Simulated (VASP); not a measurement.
V:

```xyz
1
Lattice="-1.4989 1.4989 1.4989 1.4989 -1.4989 1.4989 1.4989 1.4989 -1.4989" Properties=species:S:1:pos:R:3 pbc="T T T"
V     0.0000    0.0000    0.0000
```

Base run:

| Item | Value |
| --- | --- |
| Program | VASP 6.6.1 |
| Functional | PBEsol |
| Potentials or basis | VASP PAW PBE potentials, release 64 (V_sv) |
| Cutoff | 520 eV |
| k mesh | 16 × 16 × 16 |
| Occupations | fermi-dirac, width 0.05 eV |
| Spin | collinear spin, ferromagnetic start |
| Starting moments | [1.5] μB |

Its results: pressure -6.8 GPa; net moment 0.00 μB per cell.

Question: After a change of settings the same cell gave: pressure -1.9 GPa; net moment 0.00 μB per cell. Which change was it?
A. functional from PBEsol to r2SCAN
B. functional from PBEsol to PBE; further incar settings from ALGO = Normal; EDIFF = 1e-08; NBANDS = 16 to ALGO = Normal; EDIFF = 1e-06; NBANDS = 16
C. functional from PBEsol to LDA; potentials or basis from VASP PAW PBE potentials, release 64 (V_sv) to VASP PAW LDA potentials, release 64 (V_sv)
D. functional from PBEsol to PBE; further incar settings from ALGO = Normal; EDIFF = 1e-08; NBANDS = 16 to ALGO = Normal; EDIFF = 1e-07; NBANDS = 16

Answer: A.

Caveats: the moments typed at the start vanished in this run; the PAW data sets were made with another functional, which shifts forces and pressure a little; the cell stands under tension (at least some runs).

Timing: 5 timed runs behind this needed 88 s to 8.7 min of wall time each (median 1.8 min), on one MPI rank of Intel Xeon 8259CL. Launch command: `mpirun -np 1 vasp_std > vasp.out`. The hosts were shared, so the times are rough.
